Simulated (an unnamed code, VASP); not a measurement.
One calculation of YRu2Rh4, two programs

```xyz
7
Lattice="-3.3123 3.3123 2.5473 3.3123 -3.3123 2.5473 3.3123 3.3123 -2.5473" Properties=species:S:1:pos:R:3 pbc="T T T"
Y     0.0000    0.0000    0.0000
Ru    0.0000    3.3123    1.2737
Ru    3.3123    0.0000    1.2737
Rh    1.9945    1.9945    0.0000
Rh    1.3178    1.3178    2.5473
Rh    1.3178   -1.3178    2.5473
Rh   -1.3178    1.3178    2.5473
```

Change from the starting cell: species swapped into the ZrV2Ga4 type (I4/mmm, No. 139).

Alike in both runs: functional PBE; k mesh 8 × 8 × 8; occupations gaussian, width 0.1 eV; no spin polarisation.

The unnamed code relaxed the structure, and its values are those at the end. VASP's run is a single point on that final structure, the one shown.

|  | VASP | unnamed code |
| --- | --- | --- |
| version | VASP 6.6.1 | unnamed code |
| potentials or method | VASP PAW PBE potentials, release 64 (Y_sv, Ru_pv, Rh_pv) | scalar-relativistic, plane waves, PAW |
| plane-wave cutoff (eV) | 520 | 420 |
| valence electrons in the cell | 99 | 111 |

The unnamed code gave:

| Property | Result |
| --- | --- |
| gap on the k mesh at the Fermi level (eV) | none |
| pressure (GPa) | 0.0 |
| rms of the force components (eV/Å) | 0.000 |

Problem. Estimate VASP's values.

Solution. gap on the k mesh at the Fermi level (eV): none; pressure (GPa): 0.0; rms of the force components (eV/Å): 0.003.

A gap of «none» marks a metal or a gap that the smearing closes. VASP's potentials hold 99 valence electrons a cell and the unnamed code's 111, so a difference there can come from the potentials and not from the codes.

Run times:

- unnamed code: 66 s of wall time on 1 thread of an Intel Xeon 6975P-C (Granite Rapids), started by `dft run input.yaml --threads 1 --pin off --max-ram 2560MiB --backend cpu --events-out ev --progress --plain --runs-dir out`.

Each run was timed once on a host shared with other jobs, which can slow it. The unnamed code's time covers its whole relaxation, of 5 steps. The unnamed code was a development build.
